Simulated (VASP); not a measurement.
Set up this calculation in VASP 6.6.1, as the native input.

```
Task                   : single point
Functional             : r2SCAN
Potentials or basis    : VASP PAW PBE potentials, release 64 (Pb_d, Cs_sv, Cl)
Cutoff                 : 440 eV
k mesh                 : 1 × 1 × 1, shifted
Occupations            : fermi-dirac, width 0.05 eV
Spin                   : no spin polarisation
Dipole correction      : no
Further INCAR settings : LREAL = Auto; ALGO = Normal; EDIFF = 1e-06; NBANDS = 202; ISYM = 0
```

The system is CsPbCl3 (a cell with a defect).

```
Pb Cs Cl
1.0
    11.23434    0.00000    0.00000
     0.00000   11.23434    0.00000
     0.00000    0.00000   11.23434
Pb Cs Cl
8 8 24
Direct
  0.02774 0.04334 0.11389
  0.24813 0.26300 0.75840
  0.23930 0.74668 0.23092
  0.24008 0.76693 0.74485
  0.74862 0.22807 0.25416
  0.74948 0.25012 0.75686
  0.74993 0.73189 0.24078
  0.75476 0.75853 0.74135
  0.00043 0.03845 0.52846
  0.98864 0.46248 0.00998
  0.99169 0.50557 0.51928
  0.50932 0.98895 0.96677
  0.49633 0.93928 0.48317
  0.51794 0.54626 0.97943
  0.50014 0.50181 0.57318
  0.30100 0.27699 0.25256
  0.18225 0.19149 0.99962
  0.25349 0.32989 0.52709
  0.19744 0.84813 0.00737
  0.27558 0.71385 0.50571
  0.80456 0.18677 0.00859
  0.73456 0.28554 0.50892
  0.75407 0.77469 0.99262
  0.71628 0.70793 0.49413
  0.00384 0.24734 0.25847
  0.99771 0.27176 0.72892
  0.99304 0.67821 0.25284
  0.99838 0.76904 0.68644
  0.53457 0.11516 0.23671
  0.50134 0.27830 0.80688
  0.49358 0.77144 0.20889
  0.49812 0.75608 0.75726
  0.18734 0.99787 0.29189
  0.27236 0.01528 0.69013
  0.26112 0.53122 0.12625
  0.24454 0.51754 0.79480
  0.82616 0.98233 0.28199
  0.72407 0.00551 0.69978
  0.71884 0.48292 0.20058
  0.75888 0.50514 0.77586
```

These files were run (other wordings do the same):

POSCAR

```
CsPbCl3
1.0
   11.2343380000      0.0000000000      0.0000000000
    0.0000000000     11.2343380000      0.0000000000
    0.0000000000      0.0000000000     11.2343380000
Pb Cs Cl
8 8 24
Direct
    0.0277440000      0.0433430000      0.1138880000
    0.2481290000      0.2630030000      0.7584010000
    0.2392990000      0.7466770000      0.2309250000
    0.2400790000      0.7669260000      0.7448500000
    0.7486200000      0.2280660000      0.2541560000
    0.7494850000      0.2501170000      0.7568560000
    0.7499280000      0.7318890000      0.2407850000
    0.7547580000      0.7585270000      0.7413450000
    0.0004290000      0.0384490000      0.5284590000
    0.9886390000      0.4624790000      0.0099830000
    0.9916900000      0.5055700000      0.5192770000
    0.5093240000      0.9889480000      0.9667700000
    0.4963250000      0.9392830000      0.4831700000
    0.5179350000      0.5462550000      0.9794260000
    0.5001380000      0.5018140000      0.5731790000
    0.3010010000      0.2769900000      0.2525650000
    0.1822520000      0.1914910000      0.9996240000
    0.2534880000      0.3298860000      0.5270880000
    0.1974370000      0.8481320000      0.0073690000
    0.2755770000      0.7138470000      0.5057130000
    0.8045560000      0.1867680000      0.0085940000
    0.7345570000      0.2855440000      0.5089200000
    0.7540740000      0.7746900000      0.9926170000
    0.7162760000      0.7079320000      0.4941270000
    0.0038420000      0.2473390000      0.2584720000
    0.9977090000      0.2717640000      0.7289210000
    0.9930400000      0.6782100000      0.2528390000
    0.9983780000      0.7690400000      0.6864430000
    0.5345680000      0.1151580000      0.2367070000
    0.5013430000      0.2782970000      0.8068800000
    0.4935780000      0.7714360000      0.2088880000
    0.4981160000      0.7560840000      0.7572570000
    0.1873390000      0.9978650000      0.2918930000
    0.2723590000      0.0152850000      0.6901340000
    0.2611250000      0.5312180000      0.1262540000
    0.2445400000      0.5175410000      0.7947990000
    0.8261560000      0.9823340000      0.2819890000
    0.7240740000      0.0055060000      0.6997800000
    0.7188400000      0.4829170000      0.2005760000
    0.7588770000      0.5051370000      0.7758640000
```

INCAR.step1

```
SYSTEM = CsPbCl3
ALGO = Normal ; EDIFF = 1E-5
ENCUT = 440 ; GGA = PE
GGA_COMPAT = .False. ; ISMEAR = -1
ISYM = 0 ; LASPH = .True.
LCHARG = .False. ; LREAL = Auto
LWAVE = .True. ; NBANDS = 202
NELM = 120 ; PREC = Accurate
SIGMA = 0.05
```

INCAR.step2

```
SYSTEM = CsPbCl3
ALGO = Normal ; EDIFF = 1E-6
ENCUT = 440 ; GGA_COMPAT = .False.
ISIF = 2 ; ISMEAR = -1
ISTART = 1 ; ISYM = 0
LASPH = .True. ; LCHARG = .False.
LMIXTAU = .True. ; LREAL = Auto
LWAVE = .False. ; METAGGA = R2SCAN
NBANDS = 202 ; NELM = 120
PREC = Accurate ; SIGMA = 0.05
```

KPOINTS

```
Automatic mesh
0
Gamma
  1 1 1
  0.25 0.25 0.25
```

Potentials or basis: VASP PAW PBE potentials, release 64 (Pb_d, Cs_sv, Cl).

Command:

```sh
$ cat potpaw_PBE.64/Pb_d/POTCAR potpaw_PBE.64/Cs_sv/POTCAR potpaw_PBE.64/Cl/POTCAR > POTCAR
$ cp INCAR.step1 INCAR
$ mpirun -np 1 vasp_std > vasp.out
$ cp INCAR.step2 INCAR
$ mpirun -np 1 vasp_std > vasp.out
```

It gave:

| Item | Value |
| --- | --- |
| Pressure | 0.7 GPa |
| Largest force | 0.165 eV/Å |
| Band gap on the k mesh | 3.92 eV |

Caveat: the PAW data sets were made with another functional, which shifts forces and pressure a little; spin-orbit coupling is left out, which moves the levels of the heavy elements.

It took 3.2 h on 1 thread of Intel Xeon 8259CL (shared host), peak memory 1.4 GiB.
